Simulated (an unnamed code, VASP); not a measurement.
# One calculation of Cu3N, two programs

File INCAR:

```
SYSTEM = Cu3N
PREC = Accurate ; ENCUT = 600
EDIFF = 1E-6 ; ISMEAR = -1
SIGMA = 0.05 ; LREAL = .False.
LASPH = .True. ; NELM = 120
ALGO = Normal ; ISIF = 2
LWAVE = .False. ; LCHARG = .False.
GGA = PS ; NBANDS = 27
GGA_COMPAT = .False.
```

KPOINTS

```
Automatic mesh
0
Gamma
  7 7 7
  0 0 0
```

POSCAR

```
Cu3N
1.0
    3.8816660150      0.0000000000      0.0000000000
    0.0000000000      3.8816660150      0.0000000000
    0.0000000000      0.0000000000      3.8816660150
Cu N
3 1
Direct
    0.0000000000      0.0000000000      0.5000000000
    0.0000000000      0.5000000000      0.0000000000
    0.5000000000      0.0000000000      0.0000000000
    0.0000000000      0.0000000000      0.0000000000
```

Contents of input.yaml:

```yaml
crystal:
  lattice:
    - [3.881666015, 0.0, 0.0]
    - [0.0, 3.881666015, 0.0]
    - [0.0, 0.0, 3.881666015]
  atoms:
    - { symbol: Cu, position: [0.0, 0.0, 0.5] }
    - { symbol: Cu, position: [0.0, 0.5, 0.0] }
    - { symbol: Cu, position: [0.5, 0.0, 0.0] }
    - { symbol: "N", position: [0.0, 0.0, 0.0] }
kpoints:
  mp_grid: { grid: [7, 7, 7] }
scf:
  occupations: { method: fermi_dirac, width: 0.05 }
hamiltonian:
  xc: pbesol
  pseudopotentials: { kind: all_electron, lapw: { basis_error: 0.001 } }
output:
  forces: true
  stress: true
  eigenvalues: true
```

Change from the starting cell: volume scaled by 1.06.

Alike in both runs: task single point; functional PBEsol; k mesh 7 × 7 × 7; occupations fermi-dirac, width 0.05 eV; no spin polarisation.

```csv
,VASP,unnamed code
version,VASP 6.6.1,unnamed code
potentials or method,"VASP PAW PBE potentials, release 64 (Cu, N), cutoff 600 eV","all-electron LAPW, scalar-relativistic"
```

VASP gave:

| Quantity | Value |
| --- | --- |
| gap on the k mesh at the Fermi level (eV) | 1.04 |
| least direct gap on the mesh (eV) | 1.43 |
| pressure (GPa) | -9.3 |

Problem. What did the unnamed code give for the same quantities?

Solution. gap on the k mesh at the Fermi level (eV): 1.02; least direct gap on the mesh (eV): 1.41; pressure (GPa): -10.0.

VASP's potentials were made for PBE, not for PBEsol. The unnamed code ran all-electron here, and VASP with PAW potentials.

Run times:

- unnamed code: 11 s of wall time on 2 threads of an AMD EPYC 7R13 (Zen 3), started by `dft run input.yaml --threads 2 --pin off --max-ram 8192MiB --backend cpu --events-out ev --progress --plain --runs-dir out`.

Each run was timed once on a shared host, so it is rough. A run may also have computed things that aren't shown. The unnamed code was a development build. These times show the scale of the cost.
